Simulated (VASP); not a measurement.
The system is Hf3N4.

```
Hf N
1.0
    -3.35050    3.35050    3.35050
     3.35050   -3.35050    3.35050
     3.35050    3.35050   -3.35050
Hf N
6 8
Direct
  0.25000 0.62500 0.37500
  0.37500 0.25000 0.62500
  0.75000 0.87500 0.12500
  0.12500 0.75000 0.87500
  0.62500 0.37500 0.25000
  0.87500 0.12500 0.75000
  0.12600 0.12600 0.12600
  0.87400 0.50000 0.00000
  0.50000 0.00000 0.37400
  0.00000 0.87400 0.50000
  0.37400 0.50000 0.00000
  0.62600 0.62600 0.62600
  0.00000 0.37400 0.50000
  0.50000 0.00000 0.87400
```

- Program: VASP 6.6.1
- Task: relaxation of the atoms
- Functional: PBE
- Potentials or basis: VASP PAW PBE potentials, release 64 (Hf_pv, N)
- Cutoff: 520 eV
- k mesh: 6 × 6 × 6
- Occupations: gaussian, width 0.02 eV
- Spin: no spin polarisation

At the start: pressure 3.8 GPa; volume 10.75 Å³/atom.

**Question.** How do energy, volume and symmetry change on relaxing?

**Answer.** Over 4 steps the energy falls by 3.7 meV/atom at a fixed cell; space group I-43d (No. 220, to 0.1 Å) before and after.

The path:
| step | energy change (eV) | largest force (eV/Å) | pressure (GPa) |
| --- | --- | --- | --- |
| 1 | 0.0000 | 0.2666 | 3.79 |
| 2 | -0.0237 | 0.1957 | 2.98 |
| 3 | -0.0521 | 0.0112 | 0.81 |
| 4 | -0.0522 | 0.0000 | 0.92 |

Final structure:
```cif
data_structure
_symmetry_space_group_name_H-M 'P 1'
_symmetry_Int_Tables_number 1
_cell_length_a 5.8032
_cell_length_b 5.8032
_cell_length_c 5.8032
_cell_angle_alpha 109.471
_cell_angle_beta 109.471
_cell_angle_gamma 109.471
_cell_volume 150.45
loop_
_atom_site_label
_atom_site_type_symbol
_atom_site_fract_x
_atom_site_fract_y
_atom_site_fract_z
_atom_site_occupancy
Hf1 Hf 0.25000 0.62500 0.37500 1
Hf2 Hf 0.37500 0.25000 0.62500 1
Hf3 Hf 0.75000 0.87500 0.12500 1
Hf4 Hf 0.12500 0.75000 0.87500 1
Hf5 Hf 0.62500 0.37500 0.25000 1
Hf6 Hf 0.87500 0.12500 0.75000 1
N1 N 0.13451 0.13451 0.13451 1
N2 N 0.86549 0.50000 0.00000 1
N3 N 0.50000 0.00000 0.36549 1
N4 N 0.00000 0.86549 0.50000 1
N5 N 0.36549 0.50000 0.00000 1
N6 N 0.63451 0.63451 0.63451 1
N7 N 0.00000 0.36549 0.50000 1
N8 N 0.50000 0.00000 0.86549 1
```

A run of the PBE relaxation behind this (14 atoms in its input) took 2.6 min of wall time on 4 MPI ranks of Intel Xeon Platinum 8259CL (Skylake/Cascade Lake). Launch command: `mpirun -np 4 vasp_std > vasp.out`. The host was shared with other jobs, which can slow a run.
